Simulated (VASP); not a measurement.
# TePb (I4/mmm) in VASP: a series of runs, part 2 of 3

VASP 6.6.1. Earlier steps stand in the parts before.

### 3 Single point, r2SCAN (epitaxial xy strain -2.0%)

POSCAR reads:

```
TePb
1.0
    0.0000000000      3.2024801118      3.2743847686
    3.2024801118      0.0000000000      3.2743847686
    3.2024801118      3.2024801118      0.0000000000
Pb Te
1 1
Direct
    0.0000000000      0.0000000000      0.0000000000
    0.5000000000      0.5000000000      0.5000000000
```

INCAR.step1 reads:

```
ALGO     = Normal         # electronic algorithm
EDIFF    = 1E-5           # SCF threshold, eV
ENCUT    = 550            # plane-wave cutoff, eV
GGA      = PE             # functional
GGA_COMPAT= False        
ISMEAR   = 0              # smearing method
LASPH    = True           # aspherical terms in the spheres
LCHARG   = False          # write CHGCAR
LREAL    = False          # projectors in reciprocal space
LWAVE    = True           # write WAVECAR
NBANDS   = 17             # bands
NELM     = 120            # most SCF steps
PREC     = Accurate       # precision mode
SIGMA    = 0.01           # smearing width, eV
```

INCAR.step2 reads:

```
ALGO     = Normal         # electronic algorithm
EDIFF    = 1E-6           # SCF threshold, eV
ENCUT    = 550            # plane-wave cutoff, eV
GGA_COMPAT= False        
ISIF     = 2              # what is computed and relaxed
ISMEAR   = 0              # smearing method
ISTART   = 1            
LASPH    = True           # aspherical terms in the spheres
LCHARG   = False          # write CHGCAR
LMIXTAU  = True         
LREAL    = False          # projectors in reciprocal space
LWAVE    = False          # write WAVECAR
METAGGA  = R2SCAN         # meta-GGA
NBANDS   = 17             # bands
NELM     = 120            # most SCF steps
PREC     = Accurate       # precision mode
SIGMA    = 0.01           # smearing width, eV
```

KPOINTS reads:

```
k-points
0
Gamma
  8 8 8
```

Potentials or basis: VASP PAW PBE potentials, release 64 (Pb_d, Te).

Started as:

```console
$ cat potpaw_PBE.64/Pb_d/POTCAR potpaw_PBE.64/Te/POTCAR > POTCAR
$ cp INCAR.step1 INCAR
$ mpirun -np 1 vasp_std > vasp.out
$ cp INCAR.step2 INCAR
$ mpirun -np 1 vasp_std > vasp.out
```

OUTCAR:

```text
EDIFF = 1E-6
   ENCUT = 550
   ISIF = 2
   ISMEAR = 0
   ISTART = 1
   LASPH = True
   LREAL = False
   METAGGA = R2SCAN
   NELM = 120
   PREC = Accurate

 ion  position               nearest neighbor table
   1  0.000  0.000  0.000-   2 3.20   2 3.20   2 3.20   2 3.20   2 3.27   2 3.27
   2  0.500  0.500  0.500-   1 3.20   1 3.20   1 3.20   1 3.20   1 3.27   1 3.27

  LATTYP: Found a body centered tetragonal cell.
 ALAT       =     4.5289908073
 C/A-ratio  =     1.4459666217

  Lattice vectors:

 A1 = (  -3.2024801118,   0.0000000000,   3.2743847686)
 A2 = (   3.2024801118,   0.0000000000,   3.2743847686)
 A3 = (   0.0000000000,   3.2024801118,  -3.2743847686)

Analysis of symmetry for initial positions (statically):
=====================================================================
 Subroutine PRICEL returns:
 Original cell was already a primitive cell.

 Routine SETGRP: Setting up the symmetry group for a
 body centered tetragonal supercell.

 Subroutine GETGRP returns: Found 16 space group operations
 (whereof 16 operations were pure point group operations)
 out of a pool of 16 trial point group operations.

[... 161 lines left out ...]

 E-fermi :   5.7106     XC(G=0):  -9.8364

 val. band max:        5.5930056095   @ k =   0.5000   0.0000   0.0000
 cond. band min:       6.5703259601   @ k =   0.5000   0.0000   0.0000
 fundamental gap:      0.9773203506
 Fermi energy:         5.7105667496

 k-point     1 :       0.0000    0.0000    0.0000
  band No.  band energies     occupation
      1     -11.8166      2.00000
      2     -11.8063      2.00000
      3     -11.8008      2.00000
      4     -11.8008      2.00000
      5     -11.7938      2.00000
      6      -6.9885      2.00000
[... 457 lines left out ...]
      4     -11.7881      2.00000
      5     -11.7783      2.00000
      6      -5.9342      2.00000
[... 9 lines left out ...]
     16      14.7103      0.00000
     17      16.3332      0.00000

 [... further k-points ...]

------------------------ aborting loop because EDIFF is reached ----------------------------------------

  FORCE on cell =-STRESS in cart. coord.  units (eV):
  Direction    XX          YY          ZZ          XY          YZ          ZX
  --------------------------------------------------------------------------------------
  -------------------------------------------------------------------------------------
  Total        1.1438476      1.1438476     -0.0024577      0.0000000      0.0000000      0.0000000
  in kB       27.2863936     27.2863936     -0.0586289      0.0000000      0.0000000      0.0000000
  external PRESSURE =      18.1713861 kB  Pullay stress =       0.0000000 kB

 VOLUME and BASIS-vectors are now :
 -----------------------------------------------------------------------------
  energy-cutoff  :      550.00
  volume of cell :       67.16
      direct lattice vectors                 reciprocal lattice vectors
     0.000000000  3.202480112  3.274384769    -0.156128995  0.156128995  0.152700442
     3.202480112  0.000000000  3.274384769     0.156128995 -0.156128995  0.152700442
     3.202480112  3.202480112  0.000000000     0.156128995  0.156128995 -0.152700442

 POSITION                                       TOTAL-FORCE (eV/Angst)
 -----------------------------------------------------------------------------------
      0.00000      0.00000      0.00000         0.000000      0.000000      0.000000
      3.20248      3.20248      3.27438         0.000000     -0.000000      0.000000
 -----------------------------------------------------------------------------------
    total drift:                               -0.000000      0.000000      0.000000

  FREE ENERGIE OF THE ION-ELECTRON SYSTEM (eV)
  ---------------------------------------------------
  free  energy   TOTEN  =       -82.6833597659 eV

  energy  without entropy=      -82.6833597659  energy(sigma->0) =      -82.68335977
```

OUTCAR.step1:

```text
EDIFF = 1E-5
   ENCUT = 550
   GGA = PE
   ISMEAR = 0
   LASPH = True
[... 701 lines left out ...]
 -----------------------------------------------------------------------------------
      0.00000      0.00000      0.00000         0.000000      0.000000     -0.000000
      3.20248      3.20248      3.27438        -0.000000     -0.000000      0.000000
 -----------------------------------------------------------------------------------
    total drift:                               -0.000000      0.000000      0.000000

  FREE ENERGIE OF THE ION-ELECTRON SYSTEM (eV)
  ---------------------------------------------------
  free  energy   TOTEN  =        -7.4885834892 eV

  energy  without entropy=       -7.4885834892  energy(sigma->0) =       -7.48858349
```

Run time: 4.1 min. Hardware: 1 thread of Intel Xeon 8259CL, shared host; peak memory 0.27 GiB.

Results:

| Item | Value |
| --- | --- |
| Free energy | -82.6834 eV |
| Pressure | 1.8 GPa |
| Band gap on the k mesh | 0.98 eV |

Stress tensor (GPa, compression positive):
```
 2.73  0.00  0.00
 0.00  2.73  0.00
 0.00  0.00 -0.01
```

Caveat: the cell differs from its parent crystal (epitaxial xy strain -2.0%); the structure was generated, so it needn't be the stable form of TePb; the PAW data sets were made with another functional, which shifts forces and pressure a little; spin-orbit coupling is left out, which moves the levels of the heavy elements.

### 4 Single point, r2SCAN (epitaxial xy strain -1.0%)

POSCAR reads:

```
TePb
1.0
    0.0000000000      3.2351584803      3.2712309490
    3.2351584803      0.0000000000      3.2712309490
    3.2351584803      3.2351584803      0.0000000000
Pb Te
1 1
Direct
    0.0000000000      0.0000000000      0.0000000000
    0.5000000000      0.5000000000      0.5000000000
```

INCAR.step1 reads:

```
ALGO     = Normal         # electronic algorithm
EDIFF    = 1E-5           # SCF threshold, eV
ENCUT    = 550            # plane-wave cutoff, eV
GGA      = PE             # functional
GGA_COMPAT= F            
ISMEAR   = 0              # smearing method
LASPH    = T              # aspherical terms in the spheres
LCHARG   = F              # write CHGCAR
LREAL    = F              # projectors in reciprocal space
LWAVE    = T              # write WAVECAR
NBANDS   = 17             # bands
NELM     = 120            # most SCF steps
PREC     = Accurate       # precision mode
SIGMA    = 0.01           # smearing width, eV
```

INCAR.step2 reads:

```
ALGO     = Normal         # electronic algorithm
EDIFF    = 1E-6           # SCF threshold, eV
ENCUT    = 550            # plane-wave cutoff, eV
GGA_COMPAT= F            
ISIF     = 2              # what is computed and relaxed
ISMEAR   = 0              # smearing method
ISTART   = 1            
LASPH    = T              # aspherical terms in the spheres
LCHARG   = T              # write CHGCAR
LELF     = T              # ELF
LMIXTAU  = T            
LREAL    = F              # projectors in reciprocal space
LVHAR    = T            
LWAVE    = F              # write WAVECAR
METAGGA  = R2SCAN         # meta-GGA
NBANDS   = 17             # bands
NELM     = 120            # most SCF steps
PREC     = Accurate       # precision mode
SIGMA    = 0.01           # smearing width, eV
```

KPOINTS is that of step 3.

Started as:

```console
$ cat potpaw_PBE.64/Pb_d/POTCAR potpaw_PBE.64/Te/POTCAR > POTCAR
$ cp INCAR.step1 INCAR
$ mpirun -np 1 vasp_std > vasp.out
$ cp INCAR.step2 INCAR
$ mpirun -np 1 vasp_std > vasp.out
```

Wall time 3.8 min (1 thread of Intel Xeon 8259CL, shared host); peak memory 0.27 GiB.

The run converged. Its results:

```
Free energy            : -82.7007 eV
Pressure               : 0.8 GPa
Band gap on the k mesh : 1.05 eV
```

Stress tensor (GPa, compression positive):
```
 1.26  0.00  0.00
 0.00  1.26  0.00
 0.00  0.00 -0.01
```

Levels at points of the mesh, in eV from the valence-band top:
```csv
k point,band 6,band 7,band 8,band 9,band 10,band 11,band 12,band 13,band 14,band 15
"(0.00, 0.00, 0.00)",-12.39,-5.68,-1.48,-1.48,-1.37,4.16,4.42,4.42,6.17,6.24
"(0.50, 0.00, 0.00)",-10.92,-8.82,-0.99,-0.96,0.00,1.05,1.43,1.47,8.93,9.63
"(0.50, 0.50, 0.00)",-10.72,-7.42,-4.56,-2.87,-2.87,3.67,5.80,5.80,6.96,10.51
"(0.50, 0.00, 0.50)",-10.64,-7.51,-4.58,-2.95,-2.83,3.64,5.61,5.90,7.14,10.47
```

Caveat: the cell differs from its parent crystal (epitaxial xy strain -1.0%); the structure was generated, so it needn't be the stable form of TePb; the PAW data sets were made with another functional, which shifts forces and pressure a little; spin-orbit coupling is left out, which moves the levels of the heavy elements.

[end of part 2 of 3]
